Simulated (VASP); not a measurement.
Write the native input for VASP 6.6.1 that does the following.

```
Task                   : single point
Functional             : PBE
Potentials or basis    : VASP PAW PBE potentials, release 64 (Li_sv, Si, N)
Cutoff                 : 750 eV
k mesh                 : 6 × 6 × 2
Occupations            : gaussian, width 0.1 eV
Spin                   : no spin polarisation
Dipole correction      : no
Further INCAR settings : ALGO = Normal; EDIFF = 1e-06; NBANDS = 20
```

The structure of Li3Si2N lies in POSCAR:

```
Li3Si2N
1.0
    2.9458653200      0.0000000000      0.0000000000
   -1.4729326600      2.5511942000      0.0000000000
    0.0000000000      0.0000000000      8.1053705200
Li Si N
3 2 1
Direct
    0.6666666700      0.3333333300      0.7769010100
    0.3333333300      0.6666666700      0.2230989900
    0.0000000000      0.0000000000      0.5000000000
    0.6666666700      0.3333333300      0.3583869900
    0.3333333300      0.6666666700      0.6416130100
    0.0000000000      0.0000000000      0.0000000000
```

The cell was generated, and may not be a known phase.

The input as run:

INCAR

```
SYSTEM = Li3Si2N
PREC = Accurate
ENCUT = 750
EDIFF = 1E-6
ISMEAR = 0
SIGMA = 0.1
LREAL = .FALSE.
LASPH = .TRUE.
NELM = 120
ALGO = Normal
ISIF = 2
LWAVE = .FALSE.
LCHARG = .FALSE.
GGA = PE
NBANDS = 20
GGA_COMPAT = .FALSE.
```

KPOINTS

```
regular mesh
0
G
  6 6 2
  0 0 0
```

Potentials or basis: VASP PAW PBE potentials, release 64 (Li_sv, Si, N).

The run is started by

```console
$ cat potpaw_PBE.64/Li_sv/POTCAR potpaw_PBE.64/Si/POTCAR potpaw_PBE.64/N/POTCAR > POTCAR
$ mpirun -np 1 vasp_std > vasp.out
```

It gave:

The pressure is 43.9 GPa and the largest force is 5.967 eV/Å. The band gap on the k mesh is zero (bands 11 and 12 overlap by 4.29 eV).

Caveat: the k points lie up to 0.41 Å⁻¹ apart, too coarse for converged energies and pressures of a metal; forces of over 1 eV/Å act on the atoms, so gaps and moduli don't describe the material at rest.

Wall time 25 s on 1 thread of Intel Xeon 8481C (shared host), peak memory 0.23 GiB.
